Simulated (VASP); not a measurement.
# ZrIn2Te2 (P-3m1) in VASP: further runs

ZrIn2Te2 is run at these levels: PBE; tasks: single point.

All numbers are computed with VASP 6.6.1; they aren't measurements. Logs are shortened: lines on timing, memory, paths and dates and some standing lists are left out, and cuts for length are marked.

## Step 1: The cell of the first run

Symmetry: P-3m1, No. 164, trigonal system. The conventional cell has a = 3.737 Å, b = 3.737 Å, c = 12.366 Å, α = 90.00°, β = 90.00°, γ = 120.00°. Within 3.8 Å of Zr (site symmetry -3m) lie 6 Te at 2.89 Å and 6 Zr at 3.74 Å. Within 4.6 Å of In (site symmetry 3m) lie 9 In at 3.51 to 3.74 Å and 3 Te at 3.59 Å. Within 3.8 Å of Te (site symmetry 3m) lie 3 Zr at 2.89 Å and 3 In at 3.59 Å and 6 Te at 3.74 Å.

## Step 2: Single point, PBE

INCAR reads:

```
SYSTEM = ZrIn2Te2
  PREC = Accurate
  ENCUT = 500
  EDIFF = 1E-6
  ISMEAR = 0
  SIGMA = 0.1
  LREAL = .False.
  LASPH = .True.
  NELM = 120
  ALGO = Normal
  ISIF = 2
  LWAVE = .False.
  LCHARG = .False.
  GGA = PE
  NBANDS = 33
  GGA_COMPAT = .False.
```

KPOINTS reads:

```
Automatic mesh
0
Gamma
  6 6 2
  0 0 0
```

POSCAR reads:

```
ZrIn2Te2
1.0
    3.7369414495      0.0000000000      0.0000000000
   -1.8684707247      3.2362862277      0.0000000000
    0.0000000000      0.0000000000     12.3663005284
Zr In Te
1 2 2
Direct
    0.0000000000      0.0000000000      0.0000000000
    0.6666666667      0.3333333333      0.3879810745
    0.3333333333      0.6666666667      0.6120189255
    0.6666666667      0.3333333333      0.8441088200
    0.3333333333      0.6666666667      0.1558911800
```

Potentials or basis: VASP PAW PBE potentials, release 64 (Zr_sv, In_d, Te).

The run is started by

```
$ cat potpaw_PBE.64/Zr_sv/POTCAR potpaw_PBE.64/In_d/POTCAR potpaw_PBE.64/Te/POTCAR > POTCAR
$ mpirun -np 1 vasp_std > vasp.out
```

OUTCAR:

```text
SYSTEM = ZrIn2Te2
   PREC = Accurate
   ENCUT = 500
   EDIFF = 1E-6
   ISMEAR = 0
   LREAL = .False.
   LASPH = .True.
   NELM = 120
   ISIF = 2
   GGA = PE

 ion  position               nearest neighbor table
   1  0.000  0.000  0.000-   4 2.89   5 2.89   5 2.89   4 2.89   4 2.89   5 2.89
   2  0.667  0.333  0.388-   3 3.51   3 3.51   3 3.51   5 3.59   5 3.59   5 3.59
   3  0.333  0.667  0.612-   2 3.51   2 3.51   2 3.51   4 3.59   4 3.59   4 3.59
   4  0.667  0.333  0.844-   1 2.89   1 2.89   1 2.89   3 3.59   3 3.59   3 3.59
   5  0.333  0.667  0.156-   1 2.89   1 2.89   1 2.89   2 3.59   2 3.59   2 3.59

  LATTYP: Found a hexagonal cell.
 ALAT       =     3.7369414495
 C/A-ratio  =     3.3092037153

  Lattice vectors:

 A1 = (   3.7369414495,   0.0000000000,   0.0000000000)
 A2 = (  -1.8684707247,   3.2362862277,   0.0000000000)
 A3 = (   0.0000000000,   0.0000000000,  12.3663005284)

Analysis of symmetry for initial positions (statically):
=====================================================================
 Subroutine PRICEL returns:
 Original cell was already a primitive cell.

 Routine SETGRP: Setting up the symmetry group for a
 hexagonal supercell.

 Subroutine GETGRP returns: Found 12 space group operations
 (whereof 12 operations were pure point group operations)
 out of a pool of 24 trial point group operations.

The static configuration has the point symmetry D_3d.

Analysis of symmetry for dynamics (positions and initial velocities):
=====================================================================
 Subroutine PRICEL returns:
 Original cell was already a primitive cell.

 Routine SETGRP: Setting up the symmetry group for a
 hexagonal supercell.

 Subroutine GETGRP returns: Found 12 space group operations
 (whereof 12 operations were pure point group operations)
 out of a pool of 24 trial point group operations.

The dynamic configuration has the point symmetry D_3d.

 Subroutine INISYM returns: Found 12 space group operations
 (whereof 12 operations are pure point group operations),
 and found     1 'primitive' translations

----------------------------------------------------------------------------------------

                                     Primitive cell

[... 83 lines left out ...]
   ENCUT  =  500.0 eV  36.75 Ry    6.06 a.u.   6.81  6.81 22.55*2*pi/ulx,y,z
   NELM   =    120;   NELMIN=  2; NELMDL= -5     # of ELM steps
   EDIFF  = 0.1E-05   stopping-criterion for ELM
   LREAL  =      F    real-space projection
   EDIFFG = 0.1E-04   stopping-criterion for IOM
   NSW    =      0    number of steps for IOM
   IBRION =     -1    ionic relax: 0-MD 1-quasi-New 2-CG
   NFREE  =      0    steps in history (QN), initial steepest desc. (CG)
   ISIF   =      2    stress and relaxation
   ISYM   =      2    0-nonsym 1-usesym 2-fastsym
   POTIM  = 0.5000    time-step for ionic-motion
   TEBEG  =    0.0;   TEEND  =   0.0 temperature during run
   PSTRESS=    0.0 pullay stress
   NELECT =      50.0000    total number of electrons
   NUPDOWN=      -1.0000    fix difference up-down
   EMIN   =  10.00;   EMAX   =-10.00  energy-range for DOS
   EFERMI =   0.00;   METHOD = LEGACY
   ISMEAR =     0;   SIGMA  =   0.10  broadening in eV -4-tet -1-fermi 0-gaus
   EFERMI_NEDOS =   21; number of points for ismear=-14 and -15
   IALGO  =     38    algorithm
   IMIX   =      4    mixing-type and parameters
     AMIX     =   0.40;   BMIX     =  1.00
     AMIX_MAG =   1.60;   BMIX_MAG =  1.00
  volume/ion in A,a.u.               =      29.91       201.85
  Fermi-wavevector in a.u.,A,eV,Ry     =   1.136224  2.147151 17.565178  1.291004
  Thomas-Fermi vector in A             =   2.272929
   LORBIT       =      0    0 simple, 1 ext, 2 COOP (PROOUT), +10 PAW based schemes
   GGA     = PE    functional components
   LHFCALC =     F    Hartree Fock is set to
   AEXX    =    0.0000 exact exchange contribution
   IVDW    =     0    specifies the selected vdW correction
   LEPSILON=     F    determine dielectric tensor
   LRPA    =     F    only Hartree local field effects (RPA)
 non-spin polarized calculation
 Gauss-broadening in eV      SIGMA  =   0.10
  energy-cutoff  :      500.00
  volume of cell :      149.56
 maximum number of plane-waves:      3831
 NGX is ok and might be reduce to    28
   NGX = 13   NGY = 13   NGZ = 45

 number of electron      49.9999998 magnetization

 Free energy of the ion-electron system (eV)
  ---------------------------------------------------
  ext. energy  EPLUGINS =         0.00000000
  ---------------------------------------------------
  free energy    TOTEN  =       -22.04073683 eV

  energy without entropy =      -22.01271205  energy(sigma->0) =      -22.02672444

 E-fermi :   6.5555     XC(G=0):  -9.6364

 val. band max:        6.5454598412   @ k =   0.3333   0.1667   0.5000
 cond. band min:       6.5669723627   @ k =   0.3333   0.0000   0.5000
 fundamental gap:      0.0215125214
 Fermi energy:         6.5555195742

 k-point     1 :       0.0000    0.0000    0.0000
  band No.  band energies     occupation
      1     -42.5773      2.00000
      2     -20.6502      2.00000
      3     -20.5565      2.00000
      4     -20.5565      2.00000
      5      -8.0925      2.00000
      6      -8.0659      2.00000
[... 493 lines left out ...]
     32      10.5474      0.00000
     33      10.5475      0.00000

------------------------ aborting loop because EDIFF is reached ----------------------------------------

  FORCE on cell =-STRESS in cart. coord.  units (eV):
  Direction    XX          YY          ZZ          XY          YZ          ZX
  --------------------------------------------------------------------------------------
  -------------------------------------------------------------------------------------
  Total        1.1270724      1.1270724     -0.8734887      0.0000000      0.0000000      0.0000000
  in kB       12.0742279     12.0742279     -9.3576082      0.0000000      0.0000000      0.0000000
  external PRESSURE =       4.9302825 kB  Pullay stress =       0.0000000 kB

 VOLUME and BASIS-vectors are now :
 -----------------------------------------------------------------------------
  energy-cutoff  :      500.00
  volume of cell :      149.56
      direct lattice vectors                 reciprocal lattice vectors
     3.736941450  0.000000000  0.000000000     0.267598520  0.154498077  0.000000000
    -1.868470725  3.236286228  0.000000000     0.000000000  0.308996155  0.000000000
     0.000000000  0.000000000 12.366300528     0.000000000  0.000000000  0.080864928

 POSITION                                       TOTAL-FORCE (eV/Angst)
 -----------------------------------------------------------------------------------
      0.00000      0.00000      0.00000        -0.000000      0.000000      0.000000
      1.86847      1.07876      4.79789        -0.000000      0.000000      0.121436
     -0.00000      2.15752      7.56841         0.000000     -0.000000     -0.121436
      1.86847      1.07876     10.43850        -0.000000      0.000000      0.014945
     -0.00000      2.15752      1.92780        -0.000000      0.000000     -0.014945
 -----------------------------------------------------------------------------------
    total drift:                                0.000000      0.000000      0.000000

  FREE ENERGIE OF THE ION-ELECTRON SYSTEM (eV)
  ---------------------------------------------------
  free  energy   TOTEN  =       -22.0407368287 eV

  energy  without entropy=      -22.0127120523  energy(sigma->0) =      -22.02672444
```

OSZICAR:

```text
N       E                     dE             d eps       ncg     rms          rms(c)
DAV:   1     0.489779988407E+03    0.48978E+03   -0.22136E+04   924   0.158E+03
DAV:   2     0.345515706608E+02   -0.45523E+03   -0.43828E+03   949   0.414E+02
DAV:   3    -0.189531777264E+02   -0.53505E+02   -0.50772E+02  1222   0.154E+02
DAV:   4    -0.228422626585E+02   -0.38891E+01   -0.38638E+01  1592   0.356E+01
DAV:   5    -0.229489772725E+02   -0.10671E+00   -0.10664E+00  1344   0.508E+00    0.135E+01
DAV:   6    -0.220964363225E+02    0.85254E+00   -0.18676E+00  1234   0.760E+00    0.551E+00
DAV:   7    -0.220531901149E+02    0.43246E-01   -0.68356E-01  1423   0.340E+00    0.155E+00
DAV:   8    -0.220481985253E+02    0.49916E-02   -0.25044E-01  1163   0.152E+00    0.166E+00
DAV:   9    -0.220412031357E+02    0.69954E-02   -0.30795E-02  1192   0.732E-01    0.719E-01
DAV:  10    -0.220406612012E+02    0.54193E-03   -0.82461E-03  1293   0.376E-01    0.375E-01
DAV:  11    -0.220407364975E+02   -0.75296E-04   -0.85922E-04  1264   0.139E-01    0.236E-01
DAV:  12    -0.220407300183E+02    0.64792E-05   -0.13204E-04  1398   0.670E-02    0.116E-01
DAV:  13    -0.220407376943E+02   -0.76759E-05   -0.41540E-05  1054   0.339E-02    0.265E-02
DAV:  14    -0.220407368287E+02    0.86557E-06   -0.56404E-06  1062   0.125E-02
   1 F= -.22040737E+02 E0= -.22026724E+02  d E =-.280248E-01
```

stdout:

```text
POSCAR found type information on POSCAR ZrInTe
 POSCAR found :  3 types and       5 ions
 scaLAPACK will be used
 LDA part: xc-table for (Slater+PW92), standard interpolation
 POSCAR, INCAR and KPOINTS ok, starting setup
 FFT: planning ... GRIDC
 FFT: planning ... GRID_SOFT
 FFT: planning ... GRID
 WAVECAR not read
 entering main loop
```

Run time: 2.4 min. Hardware: 1 thread of Intel Xeon 8481C, shared host; peak memory 0.28 GiB.

What came out:

```
Free energy            : -22.0407 eV
Pressure               : 0.5 GPa
Largest force          : 0.121 eV/Å
Band gap on the k mesh : zero (bands 25 and 26 overlap by 1.36 eV)
```

Forces on the atoms (eV/Å):
```
Zr   0.000  0.000  0.000
In   0.000  0.000  0.121
In   0.000  0.000 -0.121
Te   0.000  0.000  0.015
Te   0.000  0.000 -0.015
```

Stress tensor (GPa, compression positive):
```
 1.21  0.00  0.00
 0.00  1.21  0.00
 0.00  0.00 -0.94
```

Levels at points of the mesh, in eV from the Fermi level:
| k point | band 21 | band 22 | band 23 | band 24 | band 25 | band 26 | band 27 | band 28 | band 29 | band 30 |
| --- | --- | --- | --- | --- | --- | --- | --- | --- | --- | --- |
| (0.00, 0.00, 0.00) | -1.38 | -1.34 | -0.63 | 0.87 | 0.87 | 1.09 | 1.09 | 1.87 | 3.76 | 3.76 |
| (0.50, 0.00, 0.00) | -3.35 | -2.14 | -1.92 | -1.21 | -0.66 | -0.49 | -0.02 | 2.30 | 2.84 | 2.89 |
| (0.00, 0.00, 0.50) | -1.38 | -1.38 | 0.57 | 0.87 | 0.87 | 1.09 | 1.09 | 1.74 | 3.77 | 3.77 |
| (0.50, 0.00, 0.50) | -3.12 | -2.77 | -1.92 | -0.65 | -0.63 | -0.49 | -0.31 | 2.29 | 2.84 | 3.01 |

Caveat: spin-orbit coupling is left out, which moves the levels of the heavy elements.

## Step 3: Single point, PBE

This run uses another cell than the first one, of 31.02 Å³/atom.

INCAR reads:

```
ALGO = Normal
EDIFF = 1E-6
ENCUT = 500
GGA = PE
GGA_COMPAT = False
ISIF = 2
ISMEAR = 0
LASPH = True
LCHARG = False
LREAL = False
LWAVE = False
NBANDS = 33
NELM = 120
PREC = Accurate
SIGMA = 0.1
```

KPOINTS reads:

```
k-points
0
Gamma
  6 6 2
```

POSCAR reads:

```
ZrIn2Te2
1.0
    3.8290914880      0.0000000000      0.0000000000
   -1.9145457440      3.3160905020      0.0000000000
    0.0000000000      0.0000000000     12.2158763453
Zr In Te
1 2 2
Direct
    0.0000000000      0.0000000000      0.5000000000
    0.0000000000      0.0000000000      0.1297624780
    0.0000000000      0.0000000000      0.8702375220
    0.3333333333      0.6666666667      0.3443981053
    0.6666666667      0.3333333333      0.6556018947
```

Potentials or basis: VASP PAW PBE potentials, release 64 (Zr_sv, In_d, Te).

The run is started by

```
$ cat potpaw_PBE.64/Zr_sv/POTCAR potpaw_PBE.64/In_d/POTCAR potpaw_PBE.64/Te/POTCAR > POTCAR
$ mpirun -np 1 vasp_std > vasp.out
```

Run time: 1.9 min. Hardware: 1 thread of Intel Xeon 8481C, shared host; peak memory 0.28 GiB.

Results (log left out):

| Item | Value |
| --- | --- |
| Free energy | -22.0864 eV |
| Pressure | -0.2 GPa |
| Largest force | 0.003 eV/Å |
| Band gap on the k mesh | zero (bands 25 and 26 overlap by 1.22 eV) |

Forces on the atoms (eV/Å):
```
Zr   0.000  0.000  0.000
In   0.000  0.000  0.003
In   0.000  0.000 -0.003
Te   0.000  0.000  0.000
Te   0.000  0.000  0.000
```

Stress tensor (GPa, compression positive):
```
-0.15  0.00  0.00
 0.00 -0.15  0.00
 0.00  0.00 -0.32
```

Levels at points of the mesh, in eV from the Fermi level:
| k point | band 21 | band 22 | band 23 | band 24 | band 25 | band 26 | band 27 | band 28 | band 29 | band 30 |
| --- | --- | --- | --- | --- | --- | --- | --- | --- | --- | --- |
| (0.00, 0.00, 0.00) | -1.96 | -1.40 | -0.60 | 0.10 | 0.10 | 0.63 | 0.63 | 1.57 | 3.16 | 3.16 |
| (0.50, 0.00, 0.00) | -3.38 | -2.44 | -2.38 | -1.32 | -1.20 | -0.83 | 0.37 | 1.12 | 2.23 | 2.74 |
| (0.00, 0.00, 0.50) | -1.96 | -1.96 | 0.11 | 0.11 | 0.38 | 0.63 | 0.63 | 1.92 | 3.15 | 3.15 |
| (0.50, 0.00, 0.50) | -3.10 | -2.58 | -2.45 | -1.46 | -1.31 | -0.42 | 0.46 | 1.09 | 2.23 | 2.49 |

Caveat: spin-orbit coupling is left out, which moves the levels of the heavy elements.

[end of part 1 of 2]

The gap in the log of VASP goes by the Fermi energy; the results here count the filled bands.